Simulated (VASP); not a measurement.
A run of VASP 6.6.1 is set up as follows.

Contents of INCAR:

```
PREC = Accurate
ENCUT = 600
EDIFF = 1E-6
ISMEAR = 0
SIGMA = 0.02
LREAL = False
LASPH = True
NELM = 120
ALGO = Normal
ISIF = 2
LWAVE = False
LCHARG = False
GGA = PE
NBANDS = 15
GGA_COMPAT = False
```

The input KPOINTS:

```
Automatic mesh
0
Gamma
  10 10 10
```

File POSCAR:

```
SrO
1.0
    0.0000000000      2.5663000000      2.5663000000
    2.5663000000      0.0000000000      2.5663000000
    2.5663000000      2.5663000000      0.0000000000
Sr O
1 1
Direct
    0.5000000000      0.5000000000      0.5000000000
    0.0000000000      0.0000000000      0.0000000000
```

Potentials or basis: VASP PAW PBE potentials, release 64 (Sr_sv, O).

Launch:

```bash
$ cat potpaw_PBE.64/Sr_sv/POTCAR potpaw_PBE.64/O/POTCAR > POTCAR
$ mpirun -np 1 vasp_std > vasp.out
```

(1) Estimate the band gap on the k mesh.

(2) What does it give for the pressure?

Answers

(1) 3.26 eV (least direct gap 3.35 eV).

(2) 3.8 GPa.

Caveat: the cell stands under pressure.

Time and hardware: the PBE single point behind this (2 atoms in its input) took 51 s (wall time) on one MPI rank of Intel Xeon 8481C. The host was shared, so the time is rough.
